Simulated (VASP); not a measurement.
A run of VASP 6.6.1 is set up as follows.

INCAR

```
SYSTEM = Pd
PREC = Accurate
ENCUT = 500
EDIFF = 1E-6
ISMEAR = -1
SIGMA = 0.05
LREAL = .FALSE.
LASPH = .TRUE.
NELM = 200
ALGO = Normal
ISIF = 2
LWAVE = .FALSE.
LCHARG = .FALSE.
ISPIN = 2
MAGMOM = 0.5 0.5 0.5
LORBIT = 11
LMAXMIX = 4
GGA = B5
ALDAX = 1.0
AGGAX = 1.0
AGGAC = 1.0
ALDAC = 0.0
NBANDS = 26
GGA_COMPAT = .FALSE.
```

File KPOINTS:

```
regular mesh
0
G
  9 9 13
  0 0 0
```

POSCAR

```
Pd
1.0
    4.5457386113      0.0000000000      0.0000000000
   -2.2728693057      3.9367251164      0.0000000000
    0.0000000000      0.0000000000      2.6877200320
Pd
3
Direct
    0.0000000000      1.0000000000      1.0000000000
    0.3333333333      0.6666666667      0.5000000000
    0.6666666667      0.3333333333      0.5000000000
```

Potentials or basis: VASP PAW PBE potentials, release 64 (Pd).

Run with:

```bash
$ cat potpaw_PBE.64/Pd/POTCAR > POTCAR
$ mpirun -np 1 vasp_std > vasp.out
```

Q: Predict the pressure.

A: 6.3 GPa.

Q: Predict the net moment.

A: 0.03 μB per cell.

Q: Estimate the band gap on the k mesh.

A: Zero (filled and empty bands overlap).

Stress tensor (GPa, compression positive):
```
6.14 0.00 0.00
0.00 6.14 0.00
0.00 0.00 6.68
```

Caveat: the cell stands under pressure; the PAW data sets were made with another functional, which shifts forces and pressure a little.

The BLYP single point behind this (3 atoms in its input) took 2.7 min (wall time) on one MPI rank of virtual AMD Turin. The host was shared, so the time is rough.
